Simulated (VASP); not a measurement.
A run of VASP 6.6.1:

INCAR

```
ALGO = Normal
EDIFF = 1E-6
ENCUT = 500
GGA_COMPAT = False
ISIF = 2
ISMEAR = 0
LASPH = True
LCHARG = False
LREAL = False
LWAVE = False
NBANDS = 26
NELM = 120
PREC = Accurate
SIGMA = 0.01
```

Contents of KPOINTS:

```
k-points
0
Gamma
  4 4 2
```

POSCAR

```
InGaP2
1.0
    4.0043302172      0.0000000000      0.0000000000
    0.0000000000      4.0043302172      0.0000000000
    0.0000000000      0.0000000000      5.7125965217
Ga P In
1 2 1
Direct
    0.0000000000      0.0000000000      0.0000000000
    0.0000000000      0.5000000000      0.2286480192
    0.5000000000      0.0000000000      0.7713519808
    0.5000000000      0.5000000000      0.5000000000
```

Potentials or basis: VASP PAW LDA potentials, release 64 (Ga_d, P, In_d).

Command:

```bash
$ cat potpaw_LDA.64/Ga_d/POTCAR potpaw_LDA.64/P/POTCAR potpaw_LDA.64/In_d/POTCAR > POTCAR
$ mpirun -np 1 vasp_std > vasp.out
```

Hardware: 1 thread of Intel Xeon 8481C, on a shared host.

Question: How long does it take, and how much memory?

Answer: It took 24 s on 1 thread of Intel Xeon 8481C, with other jobs on the host, peak memory 0.17 GiB. Counts: scf iterations 13, k points 12.
